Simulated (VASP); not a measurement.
Input of a VASP 6.6.1 run:

File POSCAR:

```
Fe
1.0
   -1.4332500000      1.4332500000      1.4332500000
    1.4332500000     -1.4332500000      1.4332500000
    1.4332500000      1.4332500000     -1.4332500000
Fe
1
Direct
    0.0000000000      0.0000000000      0.0000000000
```

INCAR.step1

```
  ALGO = Normal
  EDIFF = 1E-5
  EDIFFG = -0.005
  ENCUT = 660
  GGA = PE
  GGA_COMPAT = F
  IBRION = 2
  ISIF = 3
  ISMEAR = -1
  LASPH = T
  LCHARG = F
  LREAL = F
  LWAVE = T
  NELM = 120
  NELMIN = 4
  NSW = 100
  PREC = Accurate
  SIGMA = 0.1
```

The input INCAR.step2:

```
  ALGO = Normal
  EDIFF = 1E-7
  EDIFFG = -0.01
  ENCUT = 660
  GGA_COMPAT = F
  IBRION = 2
  ISIF = 3
  ISMEAR = -1
  ISTART = 1
  LASPH = T
  LCHARG = F
  LMIXTAU = T
  LREAL = F
  LWAVE = F
  METAGGA = R2SCAN
  NELM = 120
  NELMIN = 4
  NSW = 80
  PREC = Accurate
  SIGMA = 0.1
```

File KPOINTS:

```
k-points
0
Gamma
  15 15 15
```

Potentials or basis: VASP PAW PBE potentials, release 64 (Fe).

Launch:

```sh
$ cat potpaw_PBE.64/Fe/POTCAR > POTCAR
$ cp INCAR.step1 INCAR
$ mpirun -np 1 vasp_std > vasp.out
$ cp INCAR.step2 INCAR
$ mpirun -np 1 vasp_std > vasp.out
```

Q: Estimate the band gap on the k mesh.

A: Zero (band 4 reaches 7.87 eV, above the bottom of band 5 at 5.87 eV).

Q: Predict the relaxed cell.

A: a = 2.366 Å, b = 2.366 Å, c = 2.366 Å, α = 109.47°, β = 109.47°, γ = 109.47°.

Q: Predict the space group after relaxing (to 0.05 Å).

A: Im-3m (No. 229).

Q: What does it give for the relaxed volume?

A: 10.19 Å³/atom.

Final structure:
```
Fe
1.0
    -1.36587    1.36587    1.36587
     1.36587   -1.36587    1.36587
     1.36587    1.36587   -1.36587
Fe
1
Direct
  0.00000 0.00000 0.00000
```

Caveat: the PAW data sets were made with another functional, which shifts forces and pressure a little; the volume moved by -13 % from the deposited cell, more than functionals usually miss; the run has no spin polarisation. Spin polarisation is off, so any magnetic state and its effect on volume and gap are missing.

The r2SCAN cell relaxation behind this took 6.1 min of wall time on one MPI rank of Intel Xeon 6975P-C. The host was shared, so the time is rough.
